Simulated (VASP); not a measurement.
Crystal: TiGa3Se2.

```
CELL_PARAMETERS angstrom
4.30474 0.00000 0.00000
-2.15237 3.72801 0.00000
0.00000 0.00000 7.64128
ATOMIC_POSITIONS crystal
Ti 0.00000 0.00000 0.50000
Ga 0.33333 0.66667 0.50000
Ga 0.66667 0.33333 0.50000
Ga 0.00000 0.00000 0.00000
Se 0.00000 0.00000 0.26129
Se 0.00000 0.00000 0.73871
```

The cell was generated, and may not be a known phase.

```yaml
Program: VASP 6.6.1
Task: relaxation of cell and atoms
Functional: PBE
Potentials_or_basis: VASP PAW PBE potentials, release 64 (Ti_sv, Ga_d, Se)
Cutoff: 500 eV
k_mesh: 4 × 4 × 2
Occupations: gaussian, width 0.2 eV
Spin: collinear spin
Starting_moments: "[1.0, 0.0, 0.0, 0.0, 0.0, 0.0] μB"
```

At the start: pressure 53.1 GPa; volume 20.44 Å³/atom.

Problem. Where does the relaxation end?

Solution. Over 20 steps the energy falls by 1996.9 meV/atom and the volume is 33.53 Å³/atom (+64.1 %); space group P6/mmm (No. 191, to 0.1 Å) before and after; moment 0.00 μB per cell.

Step by step:
```
step  energy change (eV)  largest force (eV/Å)  pressure (GPa)  volume (Å³)
   1              0.0000               13.6738           53.11       122.63
   2             -6.1293                1.7685           -9.59       265.24
   3             -9.6516                3.3228            3.07       180.16
   4             -9.6613                3.4367            3.33       178.93
   5             -9.9500                0.5602           -2.22       196.03
   6            -10.0173                0.7760           -0.88       189.43
   7            -10.4213                1.5415           -0.95       190.42
   8            -10.6822                1.5080            2.32       191.15
   9            -10.8171                2.3519           -0.10       191.21
  10            -10.8392                2.0471            1.09       191.28
  11            -10.8671                2.2454            0.50       191.30
  12            -11.0097                1.8307            0.76       192.39
  13            -11.0133                0.0604            1.94       194.74
  14            -11.0794                1.2154            1.21       193.45
  15            -11.2853                0.8805            0.36       195.24
  16            -11.5724                0.8848           -0.51       199.33
  17            -11.8842                0.9981           -1.56       206.91
  18            -11.8822                1.0573           -1.33       205.92
  19            -11.9659                0.4416           -0.53       203.01
  20            -11.9814                0.0061            0.06       201.20
```

Final structure:
```
CELL_PARAMETERS angstrom
4.73916 0.00000 0.00000
-2.36958 4.10424 0.00000
0.00000 0.00000 10.34415
ATOMIC_POSITIONS crystal
Ti 0.00000 0.00000 0.50000
Ga 0.33333 0.66667 0.50000
Ga 0.66667 0.33333 0.50000
Ga 0.00000 0.00000 0.00000
Se 0.00000 0.00000 0.27168
Se 0.00000 0.00000 0.72832
```

Caveat: the k points lie up to 0.38 Å⁻¹ apart in the final cell; the volume moved by over 15 % at a fixed basis, so the end points are rough.

The PBE cell relaxation behind this (6 atoms in its input) took 25 min of wall time on one MPI rank of virtual AMD Turin. The command was `mpirun -np 1 vasp_std > vasp.out`. The host was shared with other jobs.
